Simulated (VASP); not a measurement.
PbF2: single point with r2SCAN

PbF2:

```
CELL_PARAMETERS angstrom
-0.07425 2.96985 2.96985
2.89560 0.00000 2.89560
2.96985 2.96985 -0.07425
ATOMIC_POSITIONS crystal
Pb 0.00000 0.00000 0.00000
F 0.25000 0.25000 0.25000
F 0.75000 0.75000 0.75000
```

This cell differs from its parent crystal: strain -0.0500 x Voigt [0, 0, 0, 0, 1, 0].

```json
{
  "Program": "VASP 6.6.1",
  "Task": "single point",
  "Functional": "r2SCAN",
  "Potentials or basis": "VASP PAW PBE potentials, release 64 (Pb_d, F)",
  "Cutoff": "520 eV",
  "k mesh": "8 × 8 × 8",
  "Occupations": "gaussian, width 0.05 eV",
  "Spin": "no spin polarisation"
}
```

```yaml
Pressure: -0.5 GPa
Largest_force: 0.136 eV/Å
Band_gap_on_the_k_mesh: 4.91 eV (least direct gap 5.06 eV)
```

Forces in eV/Å, atoms in the order of the input:
```
Pb   0.000  0.000  0.000
F    0.000  0.136  0.000
F    0.000 -0.136  0.000
```

Stress tensor (GPa, compression positive):
```
-0.55  0.00  1.67
 0.00 -0.53  0.00
 1.67  0.00 -0.55
```

Levels at points of the mesh, in eV from the valence-band top:
| k point | band 11 | band 12 | band 13 | band 14 | band 15 | band 16 | band 17 | band 18 |
| --- | --- | --- | --- | --- | --- | --- | --- | --- |
| (0.00, 0.00, 0.00) | -2.58 | -2.21 | -2.13 | -2.04 | 6.94 | 7.29 | 7.64 | 10.66 |
| (0.50, 0.00, 0.00) | -2.75 | -2.30 | -2.29 | -0.12 | 5.24 | 8.09 | 8.50 | 13.46 |
| (0.00, 0.50, 0.00) | -2.77 | -2.31 | -2.30 | -0.02 | 5.50 | 7.93 | 8.33 | 13.37 |
| (0.50, 0.50, 0.00) | -1.73 | -1.72 | -1.72 | -0.14 | 4.91 | 8.40 | 8.43 | 9.08 |
| (0.50, 0.00, 0.50) | -1.74 | -1.72 | -1.69 | -0.15 | 4.93 | 8.10 | 8.73 | 9.08 |

It took 2.3 min on 1 thread of Intel(R) Xeon(R) 6975P-C (Granite Rapids) (shared host), peak memory 0.24 GiB.

Caveat: the cell differs from its parent crystal (strain -0.0500 x Voigt [0, 0, 0, 0, 1, 0]); the PAW data sets were made with another functional, which shifts forces and pressure a little; spin-orbit coupling is left out, which moves the levels of the heavy elements. A k mesh can miss the band edges.
